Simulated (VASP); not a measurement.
# Au (Pm-3m) in VASP: single point with PBE

Aim: the single point of Au with PBE.

All numbers are computed with VASP 6.6.1; they aren't measurements. Logs are shortened: lines on timing, memory, paths and dates and some standing lists are left out, and cuts for length are marked.

## (1) The cell of the first run

Symmetry: Pm-3m, No. 221, cubic system. Conventional cell: a = 2.748 Å, b = 2.748 Å, c = 2.748 Å, α = 90.00°, β = 90.00°, γ = 90.00°. Within 3.6 Å of Au (site symmetry m-3m) lie 6 Au at 2.75 Å.

This isn't the form of Au at room conditions, which is fcc.

## (2) Single point, PBE

Contents of POSCAR:

```
Au
1.0
    2.7484102408      0.0000000000      0.0000000000
    0.0000000000      2.7484102408      0.0000000000
    0.0000000000      0.0000000000      2.7484102408
Au
1
Direct
    0.5000000000      0.5000000000      0.5000000000
```

Contents of INCAR.step1:

```
  PREC = Accurate
  ENCUT = 400
  EDIFF = 1E-6
  ISMEAR = 0
  SIGMA = 0.1
  LREAL = F
  LASPH = T
  NELM = 120
  ALGO = Normal
  ISIF = 2
  LWAVE = F
  LCHARG = T
  LMAXMIX = 4
  GGA = PE
  NBANDS = 12
  GGA_COMPAT = F
  NEDOS = 2001
  LORBIT = 11
```

Contents of KPOINTS.step1:

```
regular mesh
0
Gamma
  20 20 20
```

Contents of INCAR.step2:

```
  PREC = Accurate
  ENCUT = 400
  EDIFF = 1E-6
  ISMEAR = -5
  SIGMA = 0.1
  LREAL = F
  LASPH = T
  NELM = 120
  ALGO = Normal
  ISIF = 2
  LWAVE = F
  LCHARG = F
  LMAXMIX = 4
  GGA = PE
  LORBIT = 10
  NBANDS = 12
  NEDOS = 2001
  ICHARG = 11
  GGA_COMPAT = F
```

Contents of KPOINTS.step2:

```
regular mesh
0
Gamma
  30 30 30
```

Potentials or basis: VASP PAW PBE potentials, release 64 (Au).

The run is started by

```bash
$ cat potpaw_PBE.64/Au/POTCAR > POTCAR
$ cp INCAR.step1 INCAR
$ cp KPOINTS.step1 KPOINTS
$ mpirun -np 1 vasp_std > vasp.out
$ cp INCAR.step2 INCAR
$ cp KPOINTS.step2 KPOINTS
$ mpirun -np 1 vasp_std > vasp.out
```

OUTCAR:

```text
PREC = Accurate
   ENCUT = 400
   EDIFF = 1E-6
   ISMEAR = -5
   LREAL = F
   LASPH = T
   NELM = 120
   ISIF = 2
   GGA = PE
   LORBIT = 10
   ICHARG = 11

 ion  position               nearest neighbor table
   1  0.500  0.500  0.500-

  LATTYP: Found a simple cubic cell.
 ALAT       =     2.7484102408

  Lattice vectors:

 A1 = (   2.7484102408,   0.0000000000,   0.0000000000)
 A2 = (   0.0000000000,   2.7484102408,   0.0000000000)
 A3 = (   0.0000000000,   0.0000000000,   2.7484102408)

Analysis of symmetry for initial positions (statically):
=====================================================================
 Subroutine PRICEL returns:
 Original cell was already a primitive cell.

 Routine SETGRP: Setting up the symmetry group for a
 simple cubic supercell.

 Subroutine GETGRP returns: Found 48 space group operations
 (whereof 48 operations were pure point group operations)
 out of a pool of 48 trial point group operations.

The static configuration has the point symmetry O_h .

Analysis of symmetry for dynamics (positions and initial velocities):
=====================================================================
 Subroutine PRICEL returns:
 Original cell was already a primitive cell.

 Routine SETGRP: Setting up the symmetry group for a
 simple cubic supercell.

 Subroutine GETGRP returns: Found 48 space group operations
 (whereof 48 operations were pure point group operations)
 out of a pool of 48 trial point group operations.

The dynamic configuration has the point symmetry O_h .

 Subroutine INISYM returns: Found 48 space group operations
 (whereof 48 operations are pure point group operations),
 and found     1 'primitive' translations

----------------------------------------------------------------------------------------

                                     Primitive cell

  volume of cell :      20.7608

  direct lattice vectors                    reciprocal lattice vectors
     2.748410241  0.000000000  0.000000000     0.363846701  0.000000000  0.000000000
     0.000000000  2.748410241  0.000000000     0.000000000  0.363846701  0.000000000
     0.000000000  0.000000000  2.748410241     0.000000000  0.000000000  0.363846701

  length of vectors
     2.748410241  2.748410241  2.748410241     0.363846701  0.363846701  0.363846701

  position of ions in fractional coordinates (direct lattice)
     0.500000000  0.500000000  0.500000000

  ion indices of the primitive-cell ions
   primitive index   ion index
                 1           1

----------------------------------------------------------------------------------------

 KPOINTS: regular mesh

Automatic generation of k-mesh.
 Grid dimensions read from file:
 generate k-points for:   30   30   30

 Generating k-lattice:

  Cartesian coordinates                     Fractional coordinates (reciprocal lattice)
     0.012128223  0.000000000  0.000000000     0.033333333  0.000000000  0.000000000
     0.000000000  0.012128223  0.000000000     0.000000000  0.033333333  0.000000000
     0.000000000  0.000000000  0.012128223     0.000000000  0.000000000  0.033333333

  Length of vectors
     0.012128223  0.012128223  0.012128223

  Shift w.r.t. Gamma in fractional coordinates (k-lattice)
     0.000000000  0.000000000  0.000000000

 TETIRR: Found  13472 inequivalent tetrahedra from   162000

 Subroutine IBZKPT returns following result:
 ===========================================

 Found    816 irreducible k-points:

 Following reciprocal coordinates:
            Coordinates               Weight
  0.000000  0.000000  0.000000      1.000000
  0.033333  0.000000  0.000000      6.000000
  0.066667  0.000000  0.000000      6.000000
  0.100000  0.000000  0.000000      6.000000
  0.133333  0.000000  0.000000      6.000000
  0.166667  0.000000  0.000000      6.000000
[... 16 lines left out ...]
  0.233333  0.033333  0.000000     24.000000
  0.266667  0.033333  0.000000     24.000000
 [... further k-points ...]
   k-points           NKPTS =    816   k-points in BZ     NKDIM =    816   number of bands    NBANDS=     12
   number of dos      NEDOS =   2001   number of ions     NIONS =      1
   total plane-waves  NPLWV =   5832
   dimension x,y,z NGX =    18 NGY =   18 NGZ =   18
   dimension x,y,z NGXF=    36 NGYF=   36 NGZF=   36
   ions per type =               1
   NGX,Y,Z   is equivalent  to a cutoff of  10.89, 10.89, 10.89 a.u.
   NGXF,Y,Z  is equivalent  to a cutoff of  21.78, 21.78, 21.78 a.u.
 SYSTEM =  unknown system
   PREC   = accura    normal or accurate (medium, high low for compatibility)
   ISTART =      0    job   : 0-new  1-cont  2-samecut
   ICHARG =     11    charge: 1-file 2-atom 10-const
   ISPIN  =      1    spin polarized calculation?
   LNONCOLLINEAR =      F non collinear calculations
   LSORBIT =      F    spin-orbit coupling
   LASPH  =      T    aspherical Exc in radial PAW
   ENCUT  =  400.0 eV  29.40 Ry    5.42 a.u.   4.48  4.48  4.48*2*pi/ulx,y,z
   NELM   =    120;   NELMIN=  2; NELMDL=  0     # of ELM steps
   EDIFF  = 0.1E-05   stopping-criterion for ELM
   LREAL  =      F    real-space projection
   EDIFFG = 0.1E-04   stopping-criterion for IOM
   NSW    =      0    number of steps for IOM
   IBRION =     -1    ionic relax: 0-MD 1-quasi-New 2-CG
   NFREE  =      0    steps in history (QN), initial steepest desc. (CG)
   ISIF   =      2    stress and relaxation
   ISYM   =      2    0-nonsym 1-usesym 2-fastsym
   POTIM  = 0.5000    time-step for ionic-motion
   TEBEG  =    0.0;   TEEND  =   0.0 temperature during run
   PSTRESS=    0.0 pullay stress
   NELECT =      11.0000    total number of electrons
   NUPDOWN=      -1.0000    fix difference up-down
   EMIN   =  10.00;   EMAX   =-10.00  energy-range for DOS
   EFERMI =   0.00;   METHOD = LEGACY
   ISMEAR =    -5;   SIGMA  =   0.10  broadening in eV -4-tet -1-fermi 0-gaus
   EFERMI_NEDOS =   21; number of points for ismear=-14 and -15
   IALGO  =     38    algorithm
   IMIX   =      4    mixing-type and parameters
     AMIX     =   0.40;   BMIX     =  1.00
     AMIX_MAG =   1.60;   BMIX_MAG =  1.00
  volume/ion in A,a.u.               =      20.76       140.10
  Fermi-wavevector in a.u.,A,eV,Ry     =   1.324720  2.503358 23.876642  1.754884
  Thomas-Fermi vector in A             =   2.454234
   LORBIT       =     10    0 simple, 1 ext, 2 COOP (PROOUT), +10 PAW based schemes
   GGA     = PE    functional components
   LHFCALC =     F    Hartree Fock is set to
   AEXX    =    0.0000 exact exchange contribution
   IVDW    =     0    specifies the selected vdW correction
   LEPSILON=     F    determine dielectric tensor
   LRPA    =     F    only Hartree local field effects (RPA)
 non-spin polarized calculation
 Fermi weights with tetrahedron method with Bloechl corrections
  energy-cutoff  :      400.00
  volume of cell :       20.76
 maximum number of plane-waves:       392
 NGX is ok and might be reduce to    18

 number of electron      10.9999995 magnetization

 Free energy of the ion-electron system (eV)
  ---------------------------------------------------
  ext. energy  EPLUGINS =         0.00000000
  ---------------------------------------------------
  free energy    TOTEN  =        -3.02246277 eV

  energy without entropy =       -3.02246277  energy(sigma->0) =       -3.02246277

 E-fermi :   6.2339     XC(G=0): -11.4243

 val. band max:        6.2103327173   @ k =   0.4000   0.3000   0.0333
 cond. band min:       6.2367887607   @ k =   0.3333   0.3000   0.2667
 fundamental gap:      0.0264560435
 Fermi energy:         6.2339172605

 k-point     1 :       0.0000    0.0000    0.0000
  band No.  band energies     occupation
      1      -1.4746      2.00000
      2       0.6720      2.00000
      3       0.6720      2.00000
      4       4.8309      2.00000
      5       4.8309      2.00000
      6       4.8309      2.00000
      7      20.1106      0.00000
      8      20.1106      0.00000
      9      20.1106      0.00000
     10      24.9169      0.00000
     11      27.3514      0.00000
     12      27.3514      0.00000

 k-point     2 :       0.0333    0.0000    0.0000
  band No.  band energies     occupation
      1      -1.4473      2.00000
      2       0.6761      2.00000
      3       0.6927      2.00000
      4       4.8128      2.00000
      5       4.8128      2.00000
      6       4.8323      2.00000
      7      19.8548      0.00000
      8      20.1551      0.00000
      9      20.1551      0.00000
     10      25.0835      0.00000
     11      27.2564      0.00000
     12      27.4759      0.00000

 k-point     3 :       0.0667    0.0000    0.0000
  band No.  band energies     occupation
      1      -1.3666      2.00000
      2       0.6882      2.00000
      3       0.7556      2.00000
      4       4.7598      2.00000
      5       4.7598      2.00000
      6       4.8366      2.00000
      7      19.2052      0.00000
      8      20.2871      0.00000
      9      20.2871      0.00000
     10      25.4242      0.00000
     11      26.9919      0.00000
     12      27.8890      0.00000
[... 286 lines left out ...]
 k-point    23 :       0.2333    0.0333    0.0000
  band No.  band energies     occupation
      1      -0.3947      2.00000
      2       0.8601      2.00000
      3       1.8489      2.00000
      4       4.1244      2.00000
      5       4.1453      2.00000
      6       4.8734      2.00000
      7      14.4976      0.00000
      8      21.6900      0.00000
      9      22.0705      0.00000
     10      24.7590      0.00000
     11      26.1555      0.00000
     12      32.6981      0.00000

 k-point    24 :       0.2667    0.0333    0.0000
  band No.  band energies     occupation
      1      -0.1799      2.00000
      2       0.9013      2.00000
      3       2.2569      2.00000
      4       3.9804      2.00000
      5       3.9985      2.00000
      6       4.8876      2.00000
      7      13.5374      0.00000
      8      22.1394      0.00000
      9      22.5631      0.00000
     10      24.3278      0.00000
     11      26.0708      0.00000
     12      32.5561      0.00000

 [... further k-points ...]

------------------------ aborting loop because EDIFF is reached ----------------------------------------

  FORCE on cell =-STRESS in cart. coord.  units (eV):
  Direction    XX          YY          ZZ          XY          YZ          ZX
  --------------------------------------------------------------------------------------
  -------------------------------------------------------------------------------------
  Total       -0.0322664     -0.0322664     -0.0322664      0.0000000     -0.0000000     -0.0000000
  in kB       -2.4901009     -2.4901009     -2.4901009      0.0000000     -0.0000000     -0.0000000
  external PRESSURE =      -2.4901009 kB  Pullay stress =       0.0000000 kB

 VOLUME and BASIS-vectors are now :
 -----------------------------------------------------------------------------
  energy-cutoff  :      400.00
  volume of cell :       20.76
      direct lattice vectors                 reciprocal lattice vectors
     2.748410241  0.000000000  0.000000000     0.363846701  0.000000000  0.000000000
     0.000000000  2.748410241  0.000000000     0.000000000  0.363846701  0.000000000
     0.000000000  0.000000000  2.748410241     0.000000000  0.000000000  0.363846701

 POSITION                                       TOTAL-FORCE (eV/Angst)
 -----------------------------------------------------------------------------------
      1.37421      1.37421      1.37421         0.000000      0.000000      0.000000
 -----------------------------------------------------------------------------------
    total drift:                                0.000000     -0.000000      0.000000

  FREE ENERGIE OF THE ION-ELECTRON SYSTEM (eV)
  ---------------------------------------------------
  free  energy   TOTEN  =        -3.0224627650 eV

  energy  without entropy=       -3.0224627650  energy(sigma->0) =       -3.02246277

 total charge

# of ion       s       p       d       tot
------------------------------------------
    1        0.593   0.271   8.760   9.624
```

Wall time 55 s (1 thread of Intel Xeon 8481C, shared host); peak memory 0.25 GiB.

What came out:

```
Valence electrons inside the program's atomic spheres : Au 9.62
```

Caveat: spin-orbit coupling is left out, which moves the levels of the heavy elements.
